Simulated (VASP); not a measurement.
Here is a VASP 6.6.1 calculation.

Contents of INCAR:

```
SYSTEM = Al4Ga4N7
  ALGO = Normal
  EDIFF = 1E-6
  ENCUT = 520
  GGA = PS
  GGA_COMPAT = .FALSE.
  ISIF = 2
  ISMEAR = 0
  LASPH = .TRUE.
  LCHARG = .FALSE.
  LREAL = .FALSE.
  LWAVE = .FALSE.
  NBANDS = 62
  NELECT = 96.0
  NELM = 120
  PREC = Accurate
  SIGMA = 0.05
```

Contents of KPOINTS:

```
k-points
0
G
  4 4 4
  0 0 0
```

File POSCAR:

```
Al4Ga4N7
1.0
    3.1682734759      3.1682734759     -4.4631407588
   -3.1682734759      3.1682734759      4.4631407588
    3.1682734759     -3.1682734759      4.4631407588
Al Ga N
4 4 7
Direct
    0.4598745558      0.4645255067      0.4664754794
    0.5401254442      0.0335245206      0.0354744933
    0.0000000000     -0.0523647994      0.5523647994
    0.0000000000      0.5308034417     -0.0308034417
    0.5000000000      0.4903658156      0.0096341844
    0.5000000000     -0.0099973194      0.5099973194
    0.0282312273      0.0236290345      0.0228302374
   -0.0282312273      0.4771697626      0.4763709655
    0.2718982522      0.8946383442      0.1337599000
    0.7269023357      0.8373465828      0.6464987222
    0.7547687771      0.4022557107      0.0932639794
    0.2452312229      0.4067360206      0.0977442893
    0.2730976643      0.8535012778      0.6626534172
    1.0000000000      1.1566260011      0.3433739989
    0.7281017478      0.3662401000      0.6053616558
```

Potentials or basis: VASP PAW PBE potentials, release 64 (Al, Ga_d, N).

Run with:

```bash
$ cat potpaw_PBE.64/Al/POTCAR potpaw_PBE.64/Ga_d/POTCAR potpaw_PBE.64/N/POTCAR > POTCAR
$ mpirun -np 1 vasp_std > vasp.out
```

Problem. Predict the largest force.

Solution. 0.044 eV/Å.

Forces in eV/Å, atoms in the order of the input:
```
Al  -0.007  0.005  0.000
Al  -0.005  0.007  0.000
Al   0.014 -0.014  0.000
Al   0.012 -0.012  0.000
Ga   0.031 -0.031  0.000
Ga  -0.005  0.005  0.000
Ga   0.003  0.008 -0.019
Ga  -0.008 -0.003  0.019
N   -0.001 -0.008  0.016
N   -0.009 -0.007  0.020
N   -0.032 -0.001  0.027
N    0.001  0.032 -0.027
N    0.007  0.009 -0.020
N   -0.010  0.010  0.000
N    0.008  0.001 -0.016
```

Caveat: the cell carries a net charge on a neutralising background, which shifts energy and pressure; the PAW data sets were made with another functional, which shifts forces and pressure a little.

Run time: the PBEsol single point behind this (15 atoms in its input) took 13 min of wall time on one MPI rank of virtual AMD Turin. The host was shared with other jobs.
